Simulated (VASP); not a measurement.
GaN, 4 atoms in the cell. The structure is hexagonal, space group P6_3mc (No. 186). Conventional cell: a = 3.183 Å, b = 3.183 Å, c = 5.186 Å, α = 90.00°, β = 90.00°, γ = 120.00°. Within 2.6 Å of Ga (site symmetry 3m) lie 4 N at 1.95 Å. Within 2.6 Å of N (site symmetry 3m) lie 4 Ga at 1.95 Å. 

```yaml
Program: VASP 6.6.1
Task: single point
Functional: LDA
Potentials_or_basis: VASP PAW LDA potentials, release 64 (Ga_d, N)
Cutoff: 600 eV
k_mesh: 9 × 9 × 5
Occupations: fermi-dirac, width 0.05 eV
Spin: no spin polarisation
Dipole_correction: no
Further_INCAR_settings: ALGO = Normal; EDIFF = 1e-06; NBANDS = 26
```

Potentials or basis: VASP PAW LDA potentials, release 64 (Ga_d, N).

Command:

```console
$ cat potpaw_LDA.64/Ga_d/POTCAR potpaw_LDA.64/N/POTCAR > POTCAR
$ mpirun -np 1 vasp_std > vasp.out
```

Hardware: 1 thread of Intel Xeon 8481C, on a shared host.

Task: How long does it take, and how much memory?

Result: Run time: 55 s on 1 thread of Intel Xeon 8481C (shared host), peak memory 0.18 GiB. Counts: scf iterations 13, k points 36.
